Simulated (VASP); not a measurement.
HC18Cl, 20 atoms in the cell. The cell holds a slab with vacuum, 20 atoms: a = 7.398 Å, b = 7.398 Å, c = 11.000 Å, α = 90.00°, β = 90.00°, γ = 120.00°. 

| Quantity | Value |
| --- | --- |
| Program | VASP 6.6.1 |
| Task | single point |
| Functional | PBE |
| Dispersion | D3(BJ) |
| Potentials or basis | VASP PAW PBE potentials, release 64 (C, Cl, H) |
| Cutoff | 520 eV |
| k mesh | 2 × 2 × 1 |
| Occupations | gaussian, width 0.02 eV |
| Spin | no spin polarisation |
| Dipole correction | no |
| Further INCAR settings | ALGO = Normal; EDIFF = 1e-06; NBANDS = 56; NELMDL = -8 |

Potentials or basis: VASP PAW PBE potentials, release 64 (C, Cl, H).

The run is started by

```bash
$ cat potpaw_PBE.64/C/POTCAR potpaw_PBE.64/Cl/POTCAR potpaw_PBE.64/H/POTCAR > POTCAR
$ mpirun -np 1 vasp_std > vasp.out
```

Hardware: 1 thread of Intel(R) Xeon(R) Processor (Emerald Rapids), with other jobs on the host.

Q: How long does it take, and how much memory?

A: Run time: 7.7 min on 1 thread of Intel(R) Xeon(R) Processor (Emerald Rapids), on a shared host, peak memory 0.62 GiB. Counts: scf iterations 25, k points 4.
